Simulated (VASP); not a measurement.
# Ge4S in VASP: further runs

Ge4S is run at these levels: PBE; tasks: single point.

Everything below comes from runs of VASP 6.6.1. Logs are shortened: lines on timing, memory, paths and dates and some standing lists are left out, and cuts for length are marked.

## (1) The cell of the first run

Symmetry: Im-3m, No. 229, cubic system. The conventional cell has a = 6.054 Å, b = 6.054 Å, c = 6.054 Å, α = 90.00°, β = 90.00°, γ = 90.00°. Ge (site symmetry -3m) has 2 S at 2.62 Å and 6 Ge at 3.03 Å within 3.5 Å. Within 3.5 Å of S (site symmetry m-3m) lie 8 Ge at 2.62 Å.

The cell was generated, and may not be a known phase.

## (2) Single point, PBE

Input file INCAR:

```
SYSTEM = Ge4S
ALGO = Normal
EDIFF = 1E-6
ENCUT = 500
GGA = PE
GGA_COMPAT = .FALSE.
ISIF = 2
ISMEAR = 0
LASPH = .TRUE.
LCHARG = .TRUE.
LELF = .TRUE.
LREAL = .FALSE.
LVHAR = .TRUE.
LWAVE = .FALSE.
NBANDS = 39
NELM = 120
PREC = Accurate
SIGMA = 0.2
```

Input file KPOINTS:

```
k-points
0
G
  4 4 4
  0 0 0
```

Input file POSCAR:

```
Ge4S
1.0
   -3.0267890382      3.0267890382      3.0267890382
    3.0267890382     -3.0267890382      3.0267890382
    3.0267890382      3.0267890382     -3.0267890382
Ge S
4 1
Direct
    0.5000000000      0.5000000000      0.5000000000
    0.5000000000      0.0000000000      0.0000000000
    0.0000000000      0.0000000000      0.5000000000
    0.0000000000      0.5000000000      0.0000000000
    0.0000000000      0.0000000000      0.0000000000
```

Potentials or basis: VASP PAW PBE potentials, release 64 (Ge_d, S).

Started as:

```sh
> cat potpaw_PBE.64/Ge_d/POTCAR potpaw_PBE.64/S/POTCAR > POTCAR
> mpirun -np 1 vasp_std > vasp.out
```

OUTCAR:

```text
SYSTEM = Ge4S
   EDIFF = 1E-6
   ENCUT = 500
   GGA = PE
   ISIF = 2
   ISMEAR = 0
   LASPH = .TRUE.
   LREAL = .FALSE.
   NELM = 120
   PREC = Accurate

 ion  position               nearest neighbor table
   1  0.500  0.500  0.500-   5 2.62   5 2.62
   2  0.500  0.000  0.000-   5 2.62   5 2.62
   3  0.000  0.000  0.500-   5 2.62   5 2.62
   4  0.000  0.500  0.000-   5 2.62   5 2.62
   5  0.000  0.000  0.000-   1 2.62   2 2.62   3 2.62   4 2.62   3 2.62   4 2.62   2 2.62   1 2.62

  LATTYP: Found a body centered cubic cell.
 ALAT       =     6.0535780764

  Lattice vectors:

 A1 = (  -3.0267890382,   3.0267890382,   3.0267890382)
 A2 = (   3.0267890382,  -3.0267890382,   3.0267890382)
 A3 = (   3.0267890382,   3.0267890382,  -3.0267890382)

Analysis of symmetry for initial positions (statically):
=====================================================================
 Subroutine PRICEL returns:
 Original cell was already a primitive cell.

 Routine SETGRP: Setting up the symmetry group for a
 body centered cubic supercell.

 Subroutine GETGRP returns: Found 48 space group operations
 (whereof 48 operations were pure point group operations)
 out of a pool of 48 trial point group operations.

The static configuration has the point symmetry O_h .

Analysis of symmetry for dynamics (positions and initial velocities):
=====================================================================
 Subroutine PRICEL returns:
 Original cell was already a primitive cell.

 Routine SETGRP: Setting up the symmetry group for a
 body centered cubic supercell.

 Subroutine GETGRP returns: Found 48 space group operations
 (whereof 48 operations were pure point group operations)
 out of a pool of 48 trial point group operations.

The dynamic configuration has the point symmetry O_h .

 Subroutine INISYM returns: Found 48 space group operations
 (whereof 48 operations are pure point group operations),
 and found     1 'primitive' translations

----------------------------------------------------------------------------------------

                                     Primitive cell

  volume of cell :     110.9191

  direct lattice vectors                    reciprocal lattice vectors
    -3.026789038  3.026789038  3.026789038     0.000000000  0.165191559  0.165191559
     3.026789038 -3.026789038  3.026789038     0.165191559  0.000000000  0.165191559
     3.026789038  3.026789038 -3.026789038     0.165191559  0.165191559  0.000000000

  length of vectors
     5.242552398  5.242552398  5.242552398     0.233616143  0.233616143  0.233616143

  position of ions in fractional coordinates (direct lattice)
     0.500000000  0.500000000  0.500000000
     0.500000000  0.000000000  0.000000000
     0.000000000  0.000000000  0.500000000
     0.000000000  0.500000000  0.000000000
     0.000000000  0.000000000  0.000000000

  ion indices of the primitive-cell ions
   primitive index   ion index
                 1           1
                 2           2
                 3           3
                 4           4
                 5           5

----------------------------------------------------------------------------------------

 KPOINTS: k-points

Automatic generation of k-mesh.
 Grid dimensions read from file:
 generate k-points for:    4    4    4

 Generating k-lattice:

  Cartesian coordinates                     Fractional coordinates (reciprocal lattice)
     0.000000000  0.041297890  0.041297890     0.250000000  0.000000000  0.000000000
     0.041297890  0.000000000  0.041297890     0.000000000  0.250000000  0.000000000
     0.041297890  0.041297890  0.000000000     0.000000000  0.000000000  0.250000000

  Length of vectors
     0.058404036  0.058404036  0.058404036

  Shift w.r.t. Gamma in fractional coordinates (k-lattice)
     0.000000000  0.000000000  0.000000000

 Subroutine IBZKPT returns following result:
 ===========================================

 Found      8 irreducible k-points:

 Following reciprocal coordinates:
            Coordinates               Weight
  0.000000  0.000000  0.000000      1.000000
  0.250000  0.000000  0.000000     12.000000
  0.500000  0.000000  0.000000      6.000000
  0.250000  0.250000  0.000000     24.000000
  0.250000  0.250000  0.250000      2.000000
 -0.250000  0.250000  0.250000      6.000000
  0.500000  0.500000  0.250000     12.000000
  0.500000  0.500000  0.500000      1.000000
   k-points           NKPTS =      8   k-points in BZ     NKDIM =      8   number of bands    NBANDS=     39
   number of dos      NEDOS =    301   number of ions     NIONS =      5
   total plane-waves  NPLWV =  64000
   dimension x,y,z NGX =    40 NGY =   40 NGZ =   40
   dimension x,y,z NGXF=    80 NGYF=   80 NGZF=   80
   ions per type =               4   1
   NGX,Y,Z   is equivalent  to a cutoff of  12.68, 12.68, 12.68 a.u.
   NGXF,Y,Z  is equivalent  to a cutoff of  25.37, 25.37, 25.37 a.u.
 SYSTEM =  Ge4S
   PREC   = accura    normal or accurate (medium, high low for compatibility)
   ISTART =      0    job   : 0-new  1-cont  2-samecut
   ICHARG =      2    charge: 1-file 2-atom 10-const
   ISPIN  =      1    spin polarized calculation?
   LNONCOLLINEAR =      F non collinear calculations
   LSORBIT =      F    spin-orbit coupling
   LASPH  =      T    aspherical Exc in radial PAW
   ENCUT  =  500.0 eV  36.75 Ry    6.06 a.u.   9.56  9.56  9.56*2*pi/ulx,y,z
   NELM   =    120;   NELMIN=  2; NELMDL= -5     # of ELM steps
   EDIFF  = 0.1E-05   stopping-criterion for ELM
   LREAL  =      F    real-space projection
   EDIFFG = 0.1E-04   stopping-criterion for IOM
   NSW    =      0    number of steps for IOM
   IBRION =     -1    ionic relax: 0-MD 1-quasi-New 2-CG
   NFREE  =      0    steps in history (QN), initial steepest desc. (CG)
   ISIF   =      2    stress and relaxation
   ISYM   =      2    0-nonsym 1-usesym 2-fastsym
   POTIM  = 0.5000    time-step for ionic-motion
   TEBEG  =    0.0;   TEEND  =   0.0 temperature during run
   PSTRESS=    0.0 pullay stress
   NELECT =      62.0000    total number of electrons
   NUPDOWN=      -1.0000    fix difference up-down
   EMIN   =  10.00;   EMAX   =-10.00  energy-range for DOS
   EFERMI =   0.00;   METHOD = LEGACY
   ISMEAR =     0;   SIGMA  =   0.20  broadening in eV -4-tet -1-fermi 0-gaus
   EFERMI_NEDOS =   21; number of points for ismear=-14 and -15
   IALGO  =     38    algorithm
   IMIX   =      4    mixing-type and parameters
     AMIX     =   0.40;   BMIX     =  1.00
     AMIX_MAG =   1.60;   BMIX_MAG =  1.00
  volume/ion in A,a.u.               =      22.18       149.70
  Fermi-wavevector in a.u.,A,eV,Ry     =   1.348559  2.548407 24.743705  1.818611
  Thomas-Fermi vector in A             =   2.476218
   LORBIT       =      0    0 simple, 1 ext, 2 COOP (PROOUT), +10 PAW based schemes
   GGA     = PE    functional components
   LHFCALC =     F    Hartree Fock is set to
   AEXX    =    0.0000 exact exchange contribution
   IVDW    =     0    specifies the selected vdW correction
   LEPSILON=     F    determine dielectric tensor
   LRPA    =     F    only Hartree local field effects (RPA)
 non-spin polarized calculation
 Gauss-broadening in eV      SIGMA  =   0.20
  energy-cutoff  :      500.00
  volume of cell :      110.92
 maximum number of plane-waves:      2834
 NGX is ok and might be reduce to    40

 number of electron      62.0000001 magnetization

 Free energy of the ion-electron system (eV)
  ---------------------------------------------------
  ext. energy  EPLUGINS =         0.00000000
  ---------------------------------------------------
  free energy    TOTEN  =       -19.90198449 eV

  energy without entropy =      -19.86012959  energy(sigma->0) =      -19.88105704

 E-fermi :   4.9976     XC(G=0): -10.1151

 val. band max:        4.8456661812   @ k =   0.2500   0.2500   0.0000
 cond. band min:       5.2320897226   @ k =   0.2500   0.2500   0.0000
 fundamental gap:      0.3864235414
 Fermi energy:         4.9976105235

 k-point     1 :       0.0000    0.0000    0.0000
  band No.  band energies     occupation
      1     -19.7919      2.00000
      2     -19.7789      2.00000
      3     -19.7789      2.00000
      4     -19.7396      2.00000
      5     -19.7396      2.00000
      6     -19.7396      2.00000
[... 31 lines left out ...]
     38      11.7796      0.00000
     39      11.7796      0.00000

 k-point     2 :       0.2500    0.0000    0.0000
  band No.  band energies     occupation
      1     -19.7812      2.00000
      2     -19.7719      2.00000
      3     -19.7631      2.00000
      4     -19.7454      2.00000
      5     -19.7352      2.00000
      6     -19.7341      2.00000
[... 31 lines left out ...]
     38       9.7001      0.00000
     39      10.9417      0.00000

 k-point     3 :       0.5000    0.0000    0.0000
  band No.  band energies     occupation
      1     -19.7623      2.00000
      2     -19.7595      2.00000
      3     -19.7556      2.00000
      4     -19.7504      2.00000
      5     -19.7330      2.00000
      6     -19.7307      2.00000
[... 31 lines left out ...]
     38      10.5252      0.00000
     39      10.7531      0.00000

 k-point     4 :       0.2500    0.2500    0.0000
  band No.  band energies     occupation
      1     -19.7649      2.00000
      2     -19.7592      2.00000
      3     -19.7465      2.00000
      4     -19.7446      2.00000
      5     -19.7395      2.00000
      6     -19.7386      2.00000
[... 31 lines left out ...]
     38       9.0924      0.00000
     39       9.6497      0.00000

 k-point     5 :       0.2500    0.2500    0.2500
  band No.  band energies     occupation
      1     -19.7504      2.00000
      2     -19.7418      2.00000
      3     -19.7418      2.00000
      4     -19.7418      2.00000
      5     -19.7236      2.00000
      6     -19.7236      2.00000
[... 31 lines left out ...]
     38       8.4305      0.00000
     39       8.4305      0.00000

 k-point     6 :      -0.2500    0.2500    0.2500
  band No.  band energies     occupation
      1     -19.7751      2.00000
      2     -19.7741      2.00000
      3     -19.7512      2.00000
      4     -19.7512      2.00000
      5     -19.7453      2.00000
      6     -19.7417      2.00000
[... 31 lines left out ...]
     38      10.2169      0.00000
     39      10.2169      0.00000

 k-point     7 :       0.5000    0.5000    0.2500
  band No.  band energies     occupation
      1     -19.7655      2.00000
      2     -19.7652      2.00000
      3     -19.7597      2.00000
      4     -19.7565      2.00000
      5     -19.7557      2.00000
      6     -19.7502      2.00000
[... 31 lines left out ...]
     38       9.6228      0.00000
     39      10.7465      0.00000

 k-point     8 :       0.5000    0.5000    0.5000
  band No.  band energies     occupation
      1     -19.7718      2.00000
      2     -19.7718      2.00000
      3     -19.7718      2.00000
      4     -19.7587      2.00000
      5     -19.7587      2.00000
      6     -19.7587      2.00000
[... 31 lines left out ...]
     38      11.3079      0.00000
     39      11.3079      0.00000

------------------------ aborting loop because EDIFF is reached ----------------------------------------

  FORCE on cell =-STRESS in cart. coord.  units (eV):
  Direction    XX          YY          ZZ          XY          YZ          ZX
  --------------------------------------------------------------------------------------
  -------------------------------------------------------------------------------------
  Total        0.1304089      0.1304089      0.1304089      0.0000000     -0.0000000      0.0000000
  in kB        1.8836984      1.8836984      1.8836984      0.0000000     -0.0000000      0.0000000
  external PRESSURE =       1.8836984 kB  Pullay stress =       0.0000000 kB

 VOLUME and BASIS-vectors are now :
 -----------------------------------------------------------------------------
  energy-cutoff  :      500.00
  volume of cell :      110.92
      direct lattice vectors                 reciprocal lattice vectors
    -3.026789038  3.026789038  3.026789038     0.000000000  0.165191559  0.165191559
     3.026789038 -3.026789038  3.026789038     0.165191559  0.000000000  0.165191559
     3.026789038  3.026789038 -3.026789038     0.165191559  0.165191559  0.000000000

 POSITION                                       TOTAL-FORCE (eV/Angst)
 -----------------------------------------------------------------------------------
      1.51339      1.51339      1.51339        -0.000000     -0.000000     -0.000000
     -1.51339      1.51339      1.51339         0.000000     -0.000000      0.000000
      1.51339      1.51339     -1.51339        -0.000000     -0.000000     -0.000000
      1.51339     -1.51339      1.51339         0.000000      0.000000      0.000000
      0.00000      0.00000      0.00000        -0.000000      0.000000     -0.000000
 -----------------------------------------------------------------------------------
    total drift:                                0.000000     -0.000000      0.000000

  FREE ENERGIE OF THE ION-ELECTRON SYSTEM (eV)
  ---------------------------------------------------
  free  energy   TOTEN  =       -19.9019844878 eV

  energy  without entropy=      -19.8601295894  energy(sigma->0) =      -19.88105704
```

Wall time 55 s (1 thread of Intel Xeon (Emerald Rapids), shared host); peak memory 0.23 GiB.

Results:

```yaml
Free_energy: -19.9020 eV
Pressure: 0.2 GPa
Band_gap_on_the_k_mesh: zero (bands 31 and 32 overlap by 1.64 eV)
```

Caveat: the k points lie up to 0.37 Å⁻¹ apart, too coarse for converged energies and pressures of a metal.

## (3) Single point, PBE

This run uses another cell than the first one, of 22.44 Å³/atom.

Input file INCAR:

```
ALGO = Normal
EDIFF = 1E-6
ENCUT = 500
GGA = PE
GGA_COMPAT = F
ISIF = 2
ISMEAR = 0
LASPH = T
LCHARG = F
LREAL = F
LWAVE = F
NBANDS = 39
NELM = 120
PREC = Accurate
SIGMA = 0.2
```

Input file KPOINTS:

```
k-points
0
Gamma
  4 4 4
```

Input file POSCAR:

```
Ge4S
1.0
   -3.0384272305      3.0384272305      3.0384272305
    3.0384272305     -3.0384272305      3.0384272305
    3.0384272305      3.0384272305     -3.0384272305
Ge S
4 1
Direct
    0.4792246721      0.4792246721      0.4792246721
    0.0000000000      0.0000000000      0.5207753279
    0.0000000000      0.5207753279      0.0000000000
    0.5207753279      0.0000000000      0.0000000000
    0.0000000000      0.0000000000      0.0000000000
```

Potentials or basis: VASP PAW PBE potentials, release 64 (Ge_d, S).

Started as:

```sh
> cat potpaw_PBE.64/Ge_d/POTCAR potpaw_PBE.64/S/POTCAR > POTCAR
> mpirun -np 1 vasp_std > vasp.out
```

It took 74 s on 1 thread of Intel Xeon 8481C, shared host; peak memory 0.23 GiB.

Results (log left out):

| Property | Result |
| --- | --- |
| Free energy | -19.8827 eV |
| Pressure | -0.1 GPa |
| Largest force | 0.113 eV/Å |
| Band gap on the k mesh | zero (bands 31 and 32 overlap by 1.62 eV) |

Forces in eV/Å, atoms in the order of the input:
```
Ge   0.065  0.065  0.065
Ge  -0.065 -0.065  0.065
Ge  -0.065  0.065 -0.065
Ge   0.065 -0.065 -0.065
S    0.000  0.000  0.000
```

Levels at points of the mesh, in eV from the Fermi level:
```csv
k point,band 27,band 28,band 29,band 30,band 31,band 32,band 33,band 34,band 35,band 36
"(0.00, 0.00, 0.00)",-5.97,-5.97,-2.00,-2.00,-2.00,2.51,2.51,2.51,2.75,2.75
"(0.50, 0.00, 0.00)",-2.11,-1.85,-1.75,-1.43,-0.28,0.26,0.74,1.05,1.89,2.55
"(0.50, 0.50, 0.50)",-3.76,-1.60,-1.60,-1.60,-0.82,-0.82,-0.82,0.25,5.11,5.11
```

Caveat: the k points lie up to 0.37 Å⁻¹ apart, too coarse for converged energies and pressures of a metal.

The gap in the log of VASP goes by the Fermi energy; the results here count the filled bands.